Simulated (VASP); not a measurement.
Write the native input for VASP 6.6.1 that does the following.

* Task: single point
* Functional: PBE
* Potentials or basis: VASP PAW PBE potentials, release 64 (Si, Mo_sv)
* Cutoff: 520 eV
* k mesh: 20 × 20 × 20
* Occupations: gaussian, width 0.15 eV
* Spin: no spin polarisation
* Dipole correction: no
* Further INCAR settings: ALGO = Fast; EDIFF = 1e-07; NBANDS = 18

The structure of Si2Mo lies in POSCAR:

```
Si2Mo
1.0
   -1.6084236815      1.6084236815      3.9365100056
    1.6084236815     -1.6084236815      3.9365100056
    1.6084236815      1.6084236815     -3.9365100056
Si Mo
2 1
Direct
    0.3900525382      0.2801457410      0.0000000000
    0.7198542590      0.6099474618      0.0000000000
    0.0000000000      0.0000000000      0.0000000000
```

This cell differs from its parent crystal: all Si atoms moved -0.250 Å, as atom 1 along Cartesian [1 -1 0].

The input as run:

INCAR

```
ALGO = Fast
EDIFF = 1E-7
ENCUT = 520
GGA = PE
ISIF = 2
ISMEAR = 0
LASPH = T
LCHARG = F
LREAL = F
LWAVE = F
NBANDS = 18
NELM = 80
PREC = Accurate
SIGMA = 0.15
```

KPOINTS

```
k-points
0
Gamma
  20 20 20
```

Potentials or basis: VASP PAW PBE potentials, release 64 (Si, Mo_sv).

Command:

```sh
$ cat potpaw_PBE.64/Si/POTCAR potpaw_PBE.64/Mo_sv/POTCAR > POTCAR
$ mpirun -np 1 vasp_std > vasp.out
```

Results of the run:

- Pressure: 4.5 GPa
- Largest force: 2.724 eV/Å
- Band gap on the k mesh: zero (bands 11 and 12 overlap by 0.45 eV)

Caveat: the cell differs from its parent crystal (all Si atoms moved -0.250 Å, as atom 1 along Cartesian [1 -1 0]); the cell stands under pressure; forces of over 1 eV/Å act on the atoms, so gaps and moduli don't describe the material at rest.

It took 19 min on 1 thread of Oxide Virtual Turin-like Processor, on a shared host, peak memory 0.84 GiB.
